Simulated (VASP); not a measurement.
# Ni (Im-3m) in VASP: single point with PBEsol+D3(BJ)

Aim: the single point of Ni with PBEsol+D3(BJ).

All numbers are computed with VASP 6.6.1; they aren't measurements. Logs are shortened: lines on timing, memory, paths and dates and some standing lists are left out, and cuts for length are marked.

## 1. The cell of the first run

It takes space group Im-3m (No. 229, cubic). Conventional cell: a = 2.767 Å, b = 2.767 Å, c = 2.767 Å, α = 90.00°, β = 90.00°, γ = 90.00°. Ni (site symmetry m-3m) has 14 Ni at 2.40 to 2.77 Å within 3.2 Å.

This isn't the form of Ni at room conditions, which is fcc.

## 2. Single point, PBEsol+D3(BJ), collinear spin, ferromagnetic start

INCAR

```
ALGO = Normal ; EDIFF = 1E-6
ENCUT = 600 ; GGA = PS
GGA_COMPAT = False ; ISIF = 2
ISMEAR = -1 ; ISPIN = 2
IVDW = 12 ; LASPH = True
LCHARG = True ; LELF = True
LMAXMIX = 4 ; LORBIT = 11
LREAL = False ; LVHAR = True
LWAVE = False ; MAGMOM = 1.5
NBANDS = 15 ; NELM = 200
PREC = Accurate ; SIGMA = 0.1
```

KPOINTS

```
k-points
0
Gamma
  19 19 19
```

POSCAR

```
Ni
1.0
   -1.3837154700      1.3837154700      1.3837154700
    1.3837154700     -1.3837154700      1.3837154700
    1.3837154700      1.3837154700     -1.3837154700
Ni
1
Direct
    0.0000000000      0.0000000000      0.0000000000
```

Potentials or basis: VASP PAW PBE potentials, release 64 (Ni).

Launch:

```sh
> cat potpaw_PBE.64/Ni/POTCAR > POTCAR
> mpirun -np 1 vasp_std > vasp.out
```

OUTCAR:

```text
EDIFF = 1E-6
   ENCUT = 600
   GGA = PS
   ISIF = 2
   ISMEAR = -1
   ISPIN = 2
   IVDW = 12
   LASPH = True
   LORBIT = 11
   LREAL = False
   NELM = 200
   PREC = Accurate
 IVDW          = 12

 ion  position               nearest neighbor table
   1  0.000  0.000  0.000-

  LATTYP: Found a body centered cubic cell.
 ALAT       =     2.7674309400

  Lattice vectors:

 A1 = (  -1.3837154700,   1.3837154700,   1.3837154700)
 A2 = (   1.3837154700,  -1.3837154700,   1.3837154700)
 A3 = (   1.3837154700,   1.3837154700,  -1.3837154700)

Analysis of symmetry for initial positions (statically):
=====================================================================
 Subroutine PRICEL returns:
 Original cell was already a primitive cell.

 Routine SETGRP: Setting up the symmetry group for a
 body centered cubic supercell.

 Subroutine GETGRP returns: Found 48 space group operations
 (whereof 48 operations were pure point group operations)
 out of a pool of 48 trial point group operations.

The static configuration has the point symmetry O_h .

Analysis of symmetry for dynamics (positions and initial velocities):
=====================================================================
 Subroutine PRICEL returns:
 Original cell was already a primitive cell.

 Routine SETGRP: Setting up the symmetry group for a
 body centered cubic supercell.

 Subroutine GETGRP returns: Found 48 space group operations
 (whereof 48 operations were pure point group operations)
 out of a pool of 48 trial point group operations.

The dynamic configuration has the point symmetry O_h .

Analysis of structural, dynamic, and magnetic symmetry:
=====================================================================
 Subroutine PRICEL returns:
 Original cell was already a primitive cell.

 Routine SETGRP: Setting up the symmetry group for a
 body centered cubic supercell.

 Subroutine GETGRP returns: Found 48 space group operations
 (whereof 48 operations were pure point group operations)
 out of a pool of 48 trial point group operations.

The overall configuration has the point symmetry O_h .

 Subroutine INISYM returns: Found 48 space group operations
 (whereof 48 operations are pure point group operations),
 and found     1 'primitive' translations

----------------------------------------------------------------------------------------

                                     Primitive cell

  volume of cell :      10.5974

  direct lattice vectors                    reciprocal lattice vectors
    -1.383715470  1.383715470  1.383715470     0.000000000  0.361345964  0.361345964
     1.383715470 -1.383715470  1.383715470     0.361345964  0.000000000  0.361345964
     1.383715470  1.383715470 -1.383715470     0.361345964  0.361345964  0.000000000

  length of vectors
     2.396665497  2.396665497  2.396665497     0.511020363  0.511020363  0.511020363

  position of ions in fractional coordinates (direct lattice)
     0.000000000  0.000000000  0.000000000

  ion indices of the primitive-cell ions
   primitive index   ion index
                 1           1

----------------------------------------------------------------------------------------

 KPOINTS: k-points

Automatic generation of k-mesh.
 Grid dimensions read from file:
 generate k-points for:   19   19   19

 Generating k-lattice:

  Cartesian coordinates                     Fractional coordinates (reciprocal lattice)
     0.000000000  0.019018209  0.019018209     0.052631579  0.000000000  0.000000000
     0.019018209  0.000000000  0.019018209     0.000000000  0.052631579  0.000000000
     0.019018209  0.019018209  0.000000000     0.000000000  0.000000000  0.052631579

  Length of vectors
     0.026895809  0.026895809  0.026895809

  Shift w.r.t. Gamma in fractional coordinates (k-lattice)
     0.000000000  0.000000000  0.000000000

 Subroutine IBZKPT returns following result:
 ===========================================

 Found    220 irreducible k-points:

 Following reciprocal coordinates:
            Coordinates               Weight
  0.000000  0.000000  0.000000      1.000000
  0.052632  0.000000  0.000000     12.000000
  0.105263  0.000000  0.000000     12.000000
  0.157895  0.000000  0.000000     12.000000
  0.210526  0.000000  0.000000     12.000000
  0.263158  0.000000  0.000000     12.000000
[... 16 lines left out ...]
  0.263158  0.105263  0.000000     48.000000
  0.315789  0.105263  0.000000     48.000000
 [... further k-points ...]
   k-points           NKPTS =    220   k-points in BZ     NKDIM =    220   number of bands    NBANDS=     15
   number of dos      NEDOS =    301   number of ions     NIONS =      1
   total plane-waves  NPLWV =   8000
   dimension x,y,z NGX =    20 NGY =   20 NGZ =   20
   dimension x,y,z NGXF=    40 NGYF=   40 NGZF=   40
   ions per type =               1
   NGX,Y,Z   is equivalent  to a cutoff of  13.87, 13.87, 13.87 a.u.
   NGXF,Y,Z  is equivalent  to a cutoff of  27.75, 27.75, 27.75 a.u.
 SYSTEM =  unknown system
   PREC   = accura    normal or accurate (medium, high low for compatibility)
   ISTART =      0    job   : 0-new  1-cont  2-samecut
   ICHARG =      2    charge: 1-file 2-atom 10-const
   ISPIN  =      2    spin polarized calculation?
   LNONCOLLINEAR =      F non collinear calculations
   LSORBIT =      F    spin-orbit coupling
   LASPH  =      T    aspherical Exc in radial PAW
   ENCUT  =  600.0 eV  44.10 Ry    6.64 a.u.   4.79  4.79  4.79*2*pi/ulx,y,z
   NELM   =    200;   NELMIN=  2; NELMDL= -5     # of ELM steps
   EDIFF  = 0.1E-05   stopping-criterion for ELM
   LREAL  =      F    real-space projection
   EDIFFG = 0.1E-04   stopping-criterion for IOM
   NSW    =      0    number of steps for IOM
   IBRION =     -1    ionic relax: 0-MD 1-quasi-New 2-CG
   NFREE  =      0    steps in history (QN), initial steepest desc. (CG)
   ISIF   =      2    stress and relaxation
   ISYM   =      2    0-nonsym 1-usesym 2-fastsym
   POTIM  = 0.5000    time-step for ionic-motion
   TEBEG  =    0.0;   TEEND  =   0.0 temperature during run
   PSTRESS=    0.0 pullay stress
   NELECT =      10.0000    total number of electrons
   NUPDOWN=      -1.0000    fix difference up-down
   EMIN   =  10.00;   EMAX   =-10.00  energy-range for DOS
   EFERMI =   0.00;   METHOD = LEGACY
   ISMEAR =    -1;   SIGMA  =   0.10  broadening in eV -4-tet -1-fermi 0-gaus
   EFERMI_NEDOS =   21; number of points for ismear=-14 and -15
   IALGO  =     38    algorithm
   IMIX   =      4    mixing-type and parameters
     AMIX     =   0.40;   BMIX     =  1.00
     AMIX_MAG =   1.60;   BMIX_MAG =  1.00
  volume/ion in A,a.u.               =      10.60        71.51
  Fermi-wavevector in a.u.,A,eV,Ry     =   1.605738  3.034405 35.081190  2.578395
  Thomas-Fermi vector in A             =   2.702037
   LORBIT       =     11    0 simple, 1 ext, 2 COOP (PROOUT), +10 PAW based schemes
   GGA     = PS    functional components
   LHFCALC =     F    Hartree Fock is set to
   AEXX    =    0.0000 exact exchange contribution
   IVDW    =    12    specifies the selected vdW correction
   LEPSILON=     F    determine dielectric tensor
   LRPA    =     F    only Hartree local field effects (RPA)
 spin polarized calculation
  energy-cutoff  :      600.00
  volume of cell :       10.60
 maximum number of plane-waves:       370
   NGX =  9   NGY =  9   NGZ =  9

 number of electron      10.0000001 magnetization       0.4879472

 Free energy of the ion-electron system (eV)
  ---------------------------------------------------
  ext. energy  EPLUGINS =         0.00000000
  ---------------------------------------------------
  free energy    TOTEN  =        -6.06118092 eV

  energy without entropy =       -6.00205414  energy(sigma->0) =       -6.03161753

 E-fermi :   9.4450     XC(G=0): -13.5878

 val. band max:        9.4424368230   @ k =  -0.4737   0.4737   0.0526
 cond. band min:       9.4470717952   @ k =  -0.3684  -0.4211   0.1053
 fundamental gap:      0.0046349722
 Fermi energy:         9.4449682054

 spin component 1

 k-point     1 :       0.0000    0.0000    0.0000
  band No.  band energies     occupation
      1       0.3174      1.00000
      2       7.1229      1.00000
      3       7.1229      1.00000
      4       7.1229      1.00000
      5       8.5574      0.99986
      6       8.5574      0.99986
      7      36.1373      0.00000
      8      36.1373      0.00000
      9      36.1373      0.00000
     10      41.1989      0.00000
     11      41.1989      0.00000
     12      42.4259      0.00000
     13      42.4259      0.00000
     14      42.4259      0.00000
     15      43.0755      0.00000

 k-point     2 :       0.0526    0.0000    0.0000
  band No.  band energies     occupation
      1       0.4346      1.00000
      2       7.0953      1.00000
      3       7.1211      1.00000
      4       7.1773      1.00000
      5       8.5291      0.99989
      6       8.5596      0.99986
      7      35.1732      0.00000
      8      35.9270      0.00000
      9      35.9835      0.00000
     10      40.2428      0.00000
     11      40.5704      0.00000
     12      40.6082      0.00000
     13      41.9293      0.00000
     14      43.4579      0.00000
     15      43.9101      0.00000
[... 365 lines left out ...]
      3       6.9168      1.00000
      4       8.3120      0.99999
      5       8.7035      0.99940
      6       9.0824      0.97405
      7      22.3032      0.00000
      8      27.5646      0.00000
      9      31.0735      0.00000
     10      35.6324      0.00000
     11      40.0692      0.00000
     12      41.8194      0.00000
     13      48.2576      0.00000
     14      50.6325      0.00000
     15      54.2614      0.00000

 k-point    24 :       0.3158    0.1053    0.0000
  band No.  band energies     occupation
      1       4.5831      1.00000
      2       6.3315      1.00000
      3       7.2496      1.00000
      4       8.3858      0.99997
      5       8.7660      0.99888
      6       9.6427      0.12163
      7      19.8810      0.00000
      8      26.8499      0.00000
      9      30.1918      0.00000
     10      35.4131      0.00000
     11      39.9694      0.00000
     12      42.7541      0.00000
     13      48.8041      0.00000
     14      53.3238      0.00000
     15      54.1578      0.00000

 [... further k-points ...]

 spin component 2

 k-point     1 :       0.0000    0.0000    0.0000
  band No.  band energies     occupation
      1       0.3241      1.00000
      2       7.6773      1.00000
      3       7.6773      1.00000
      4       7.6773      1.00000
      5       9.0266      0.98499
      6       9.0266      0.98499
      7      36.0764      0.00000
      8      36.0764      0.00000
      9      36.0764      0.00000
     10      41.1714      0.00000
     11      41.1714      0.00000
     12      42.5891      0.00000
     13      42.5891      0.00000
     14      42.5891      0.00000
     15      43.2135      0.00000

 k-point     2 :       0.0526    0.0000    0.0000
  band No.  band energies     occupation
      1       0.4413      1.00000
      2       7.6482      1.00000
      3       7.6744      1.00000
      4       7.7332      1.00000
      5       8.9970      0.98879
      6       9.0289      0.98464
      7      35.1373      0.00000
      8      35.8711      0.00000
      9      35.9365      0.00000
     10      40.2719      0.00000
     11      40.6929      0.00000
     12      40.7624      0.00000
     13      41.9332      0.00000
     14      43.5837      0.00000
     15      44.0119      0.00000
[... 365 lines left out ...]
      3       7.3219      1.00000
      4       8.8106      0.99825
      5       9.1982      0.92188
      6       9.6334      0.13192
      7      22.4507      0.00000
      8      27.6404      0.00000
      9      31.1517      0.00000
     10      35.6782      0.00000
     11      40.1415      0.00000
     12      41.8673      0.00000
     13      48.2844      0.00000
     14      50.7005      0.00000
     15      54.3285      0.00000

 k-point    24 :       0.3158    0.1053    0.0000
  band No.  band energies     occupation
      1       4.7746      1.00000
      2       6.8347      1.00000
      3       7.5685      1.00000
      4       8.8940      0.99597
      5       9.2572      0.86732
      6      10.1582      0.00080
      7      20.0631      0.00000
      8      26.9250      0.00000
      9      30.2600      0.00000
     10      35.4742      0.00000
     11      40.0480      0.00000
     12      42.7917      0.00000
     13      48.8317      0.00000
     14      53.4623      0.00000
     15      54.3760      0.00000

 [... further k-points ...]

------------------------ aborting loop because EDIFF is reached ----------------------------------------

 Edisp (eV)   -0.42871

 E8    (eV) :    -0.2810

  FORCE on cell =-STRESS in cart. coord.  units (eV):
  Direction    XX          YY          ZZ          XY          YZ          ZX
  --------------------------------------------------------------------------------------
  -------------------------------------------------------------------------------------
  Total      -0.59468    -0.59468    -0.59468     0.00000    -0.00000     0.00000
  in kB     -89.90628   -89.90628   -89.90628     0.00000    -0.00000     0.00000
  external pressure =      -89.91 kB  Pullay stress =        0.00 kB

 VOLUME and BASIS-vectors are now :
 -----------------------------------------------------------------------------
  energy-cutoff  :      600.00
  volume of cell :       10.60
      direct lattice vectors                 reciprocal lattice vectors
    -1.383715470  1.383715470  1.383715470     0.000000000  0.361345964  0.361345964
     1.383715470 -1.383715470  1.383715470     0.361345964  0.000000000  0.361345964
     1.383715470  1.383715470 -1.383715470     0.361345964  0.361345964  0.000000000

 POSITION                                       TOTAL-FORCE (eV/Angst)
 -----------------------------------------------------------------------------------
      0.00000      0.00000      0.00000        -0.000000     -0.000000     -0.000000
 -----------------------------------------------------------------------------------
    total drift:                                0.000000     -0.000000      0.000000

  FREE ENERGIE OF THE ION-ELECTRON SYSTEM (eV)
  ---------------------------------------------------
  free  energy   TOTEN  =        -6.4898900956 eV

  energy  without entropy=       -6.4307633095  energy(sigma->0) =       -6.46032670

 total charge

# of ion       s       p       d       tot
------------------------------------------
    1        0.505   0.518   8.342   9.365

 magnetization (x)

# of ion       s       p       d       tot
------------------------------------------
    1       -0.003  -0.014   0.510   0.492
```

Run time: 77 s. Hardware: 1 thread of Intel Xeon (Emerald Rapids), shared host; peak memory 0.19 GiB.

Results:

```yaml
Free_energy: -6.4899 eV
Pressure: -9.0 GPa
Net_moment: 0.49 μB per cell
Site_moments: Ni +0.49 μB
Valence_electrons_inside_the_program's_atomic_spheres: Ni 9.37
Dispersion_energy_per_atom: -0.429 eV
```

Caveat: the cell stands under tension; the PAW data sets were made with another functional, which shifts forces and pressure a little.
